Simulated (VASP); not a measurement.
# Ru (P6_3/mmc) in VASP: further runs, part 2 of 2

VASP 6.6.1.

**5. Single point, PBE**

This run uses another cell than the first one, of 14.70 Å³/atom.

INCAR reads:

```
SYSTEM = Ru
PREC     = Accurate       ! precision mode
ENCUT    = 520            ! plane-wave cutoff, eV
EDIFF    = 1E-6           ! SCF threshold, eV
ISMEAR   = 0              ! smearing method
SIGMA    = 0.15           ! smearing width, eV
LREAL    = .False.        ! projectors in reciprocal space
LASPH    = .True.         ! aspherical terms in the spheres
NELM     = 80             ! most SCF steps
ALGO     = Fast           ! electronic algorithm
ISIF     = 2              ! what is computed and relaxed
LWAVE    = .False.        ! write WAVECAR
LCHARG   = .False.        ! write CHGCAR
GGA      = PE             ! functional
NBANDS   = 21             ! bands
```

KPOINTS reads:

```
Automatic mesh
0
Gamma
  18 18 10
  0 0 0
```

POSCAR reads:

```
Ru
1.0
    2.6563000000      0.0000000000      0.0000000000
   -1.3281500000      2.3004232801      0.0000000000
    0.0000000000      0.0000000000      4.8123000000
Ru
2
Direct
    0.3333333333      0.6666666667      0.2500000000
    0.6666666667      0.3333333333      0.7500000000
```

Potentials or basis: VASP PAW PBE potentials, release 64 (Ru_pv).

Launch:

```sh
cat potpaw_PBE.64/Ru_pv/POTCAR > POTCAR
mpirun -np 1 vasp_std > vasp.out
```

OUTCAR:

```text
SYSTEM = Ru
   PREC = Accurate
   ENCUT = 520
   EDIFF = 1E-6
   ISMEAR = 0
   LREAL = .False.
   LASPH = .True.
   NELM = 80
   ISIF = 2
   GGA = PE

 ion  position               nearest neighbor table
   1  0.333  0.667  0.250-   2 2.85   2 2.85   2 2.85   2 2.85   2 2.85   2 2.85
   2  0.667  0.333  0.750-   1 2.85   1 2.85   1 2.85   1 2.85   1 2.85   1 2.85

  LATTYP: Found a hexagonal cell.
 ALAT       =     2.6563000000
 C/A-ratio  =     1.8116553100

  Lattice vectors:

 A1 = (   2.6563000000,   0.0000000000,   0.0000000000)
 A2 = (  -1.3281500000,   2.3004232801,   0.0000000000)
 A3 = (   0.0000000000,   0.0000000000,   4.8123000000)

Analysis of symmetry for initial positions (statically):
=====================================================================
 Subroutine PRICEL returns:
 Original cell was already a primitive cell.

 Routine SETGRP: Setting up the symmetry group for a
 hexagonal supercell.

 Subroutine GETGRP returns: Found 24 space group operations
 (whereof 12 operations were pure point group operations)
 out of a pool of 24 trial point group operations.

The static configuration has the point symmetry D_3d.
 The point group associated with its full space group is D_6h.

Analysis of symmetry for dynamics (positions and initial velocities):
=====================================================================
 Subroutine PRICEL returns:
 Original cell was already a primitive cell.

 Routine SETGRP: Setting up the symmetry group for a
 hexagonal supercell.

 Subroutine GETGRP returns: Found 24 space group operations
 (whereof 12 operations were pure point group operations)
 out of a pool of 24 trial point group operations.

The dynamic configuration has the point symmetry D_3d.
 The point group associated with its full space group is D_6h.

 Subroutine INISYM returns: Found 24 space group operations
 (whereof 12 operations are pure point group operations),
 and found     1 'primitive' translations

[... 106 lines left out ...]
   NUPDOWN=      -1.0000    fix difference up-down
   EMIN   =  10.00;   EMAX   =-10.00  energy-range for DOS
   EFERMI =   0.00;   METHOD = LEGACY
   ISMEAR =     0;   SIGMA  =   0.15  broadening in eV -4-tet -1-fermi 0-gaus
   EFERMI_NEDOS =   21; number of points for ismear=-14 and -15
   IALGO  =     68    algorithm
   IMIX   =      4    mixing-type and parameters
     AMIX     =   0.40;   BMIX     =  1.00
     AMIX_MAG =   1.60;   BMIX_MAG =  1.00
  volume/ion in A,a.u.               =      14.70        99.22
  Fermi-wavevector in a.u.,A,eV,Ry     =   1.610578  3.043550 35.292971  2.593960
  Thomas-Fermi vector in A             =   2.706105
   LORBIT       =      0    0 simple, 1 ext, 2 COOP (PROOUT), +10 PAW based schemes
   GGA     = PE    functional components
   LHFCALC =     F    Hartree Fock is set to
   AEXX    =    0.0000 exact exchange contribution
   IVDW    =     0    specifies the selected vdW correction
   LEPSILON=     F    determine dielectric tensor
   LRPA    =     F    only Hartree local field effects (RPA)
 non-spin polarized calculation
 RMM-DIIS sequential band-by-band and
 Gauss-broadening in eV      SIGMA  =   0.15
  energy-cutoff  :      520.00
  volume of cell :       29.41
 maximum number of plane-waves:       816
 NGX is ok and might be reduce to    20

 number of electron      27.9999996 magnetization

 Free energy of the ion-electron system (eV)
  ---------------------------------------------------
  ext. energy  EPLUGINS =         0.00000000
  ---------------------------------------------------
  free energy    TOTEN  =       -17.94260553 eV

  energy without entropy =      -17.91992667  energy(sigma->0) =      -17.93126610

 E-fermi :  11.4641     XC(G=0): -13.6166

 val. band max:       11.4407826479   @ k =   0.3333   0.2222   0.2000
 cond. band min:      11.4732304755   @ k =   0.2222   0.0556   0.1000
 fundamental gap:      0.0324478277
 Fermi energy:        11.4640738206

 k-point     1 :       0.0000    0.0000    0.0000
  band No.  band energies     occupation
      1     -31.7589      2.00000
      2     -31.1475      2.00000
      3     -31.0344      2.00000
      4     -31.0344      2.00000
      5     -30.9746      2.00000
      6     -30.9746      2.00000
[... 565 lines left out ...]
     20      21.8280      0.00000
     21      24.3040      0.00000

 [... further k-points ...]
[... 5 lines left out ...]
  --------------------------------------------------------------------------------------
  -------------------------------------------------------------------------------------
  Total        0.6271480      0.6271480     -8.2137814      0.0000000     -0.0000000      0.0000000
  in kB       34.1698465     34.1698465   -447.5238167      0.0000000     -0.0000000      0.0000000
  external PRESSURE =    -126.3947079 kB  Pullay stress =       0.0000000 kB

 VOLUME and BASIS-vectors are now :
 -----------------------------------------------------------------------------
  energy-cutoff  :      520.00
  volume of cell :       29.41
      direct lattice vectors                 reciprocal lattice vectors
     2.656300000  0.000000000  0.000000000     0.376463502  0.217351304  0.000000000
    -1.328150000  2.300423280  0.000000000     0.000000000  0.434702608  0.000000000
     0.000000000  0.000000000  4.812300000     0.000000000  0.000000000  0.207800844

 POSITION                                       TOTAL-FORCE (eV/Angst)
 -----------------------------------------------------------------------------------
     -0.00000      1.53362      1.20307        -0.000000      0.000000      0.000000
      1.32815      0.76681      3.60922         0.000000     -0.000000      0.000000
 -----------------------------------------------------------------------------------
    total drift:                                0.000000     -0.000000      0.000000

  FREE ENERGIE OF THE ION-ELECTRON SYSTEM (eV)
  ---------------------------------------------------
  free  energy   TOTEN  =       -17.9426055250 eV

  energy  without entropy=      -17.9199266720  energy(sigma->0) =      -17.93126610
```

OSZICAR:

```text
N       E                     dE             d eps       ncg     rms          rms(c)
DAV:   1     0.286269270293E+03    0.28627E+03   -0.17584E+04  9332   0.146E+03
DAV:   2    -0.135288925087E+02   -0.29980E+03   -0.29145E+03  9579   0.440E+02
DAV:   3    -0.192391428501E+02   -0.57103E+01   -0.56698E+01 10959   0.678E+01
DAV:   4    -0.192821883236E+02   -0.43045E-01   -0.43000E-01 11764   0.561E+00
DAV:   5    -0.192827484210E+02   -0.56010E-03   -0.55652E-03 10772   0.566E-01    0.151E+01
RMM:   6    -0.180084153772E+02    0.12743E+01   -0.29582E+00  9506   0.141E+01    0.374E+00
RMM:   7    -0.179486960255E+02    0.59719E-01   -0.30560E-01 10065   0.400E+00    0.992E-01
RMM:   8    -0.179428555308E+02    0.58405E-02   -0.20219E-02 10457   0.132E+00    0.370E-01
RMM:   9    -0.179425822067E+02    0.27332E-03   -0.21062E-03 10570   0.402E-01    0.503E-02
RMM:  10    -0.179426042996E+02   -0.22093E-04   -0.26495E-04 10965   0.136E-01    0.129E-02
RMM:  11    -0.179426071954E+02   -0.28957E-05   -0.58121E-05 11525   0.546E-02    0.697E-03
RMM:  12    -0.179426051350E+02    0.20603E-05   -0.93872E-06 10517   0.208E-02    0.308E-03
RMM:  13    -0.179426055250E+02   -0.38999E-06   -0.10965E-06  7482   0.898E-03
   1 F= -.17942606E+02 E0= -.17931266E+02  d E =-.226789E-01
```

stdout:

```text
POSCAR found type information on POSCAR Ru
 POSCAR found :  1 types and       2 ions
 scaLAPACK will be used
 LDA part: xc-table for (Slater+PW92), standard interpolation
 POSCAR, INCAR and KPOINTS ok, starting setup
 FFT: planning ... GRIDC
 FFT: planning ... GRID_SOFT
 FFT: planning ... GRID
 WAVECAR not read
 entering main loop
WARNING in EDDRMM: call to ZHEGV failed, returncode =   6  3     21
WARNING in EDDRMM: call to ZHEGV failed, returncode =   8  4     20
```

It took 68 s on 1 thread of Intel Xeon Platinum 8488C (Sapphire Rapids), shared host; peak memory 0.22 GiB.

Results:

- Free energy: -17.9426 eV
- Pressure: -12.6 GPa
- Band gap on the k mesh: zero (bands 14 and 15 overlap by 2.24 eV)

Caveat: the stress differs along the axes, from -45 to 3 GPa.

**6. The runs side by side**

| cell | further INCAR settings | gap on the mesh (eV) | pressure (GPa) |
| --- | --- | --- | --- |
| a = 2.783, b = 2.783, c = 4.297 Å, angles 90.0, 90.0, 120.0°, 2 atoms | ALGO = Fast; EDIFF = 1e-07; NBANDS = 21 | none | -12.5 |
| a = 2.847, b = 2.847, c = 4.125 Å, angles 90.0, 90.0, 120.0°, 2 atoms | ALGO = Fast; EDIFF = 1e-06; NBANDS = 21 | none | -10.7 |
| a = 2.910, b = 2.910, c = 3.953 Å, angles 90.0, 90.0, 120.0°, 2 atoms | ALGO = Fast; EDIFF = 1e-07; NBANDS = 21 | none | -6.1 |
| a = 2.656, b = 2.656, c = 4.812 Å, angles 90.0, 90.0, 120.0°, 2 atoms | ALGO = Fast; EDIFF = 1e-06; NBANDS = 21 | none | -12.6 |

Alike in all rows: task single point; level PBE; potentials or basis VASP PAW PBE potentials, release 64 (Ru_pv); no spin polarisation; k mesh 18 × 18 × 10; cutoff (eV) 520; smearing gaussian 0.15 eV.

Caveats: the stress differs along the axes, from -15 to -7 GPa (at least some runs); the stress differs along the axes, from -20 to 8 GPa (at least some runs); the stress differs along the axes, from -21 to 23 GPa (at least some runs); the stress differs along the axes, from -45 to 3 GPa (at least some runs).

Absolute energies hang on the potentials; compare differences alone.

The gap in the log of VASP goes by the Fermi energy; the results here count the filled bands.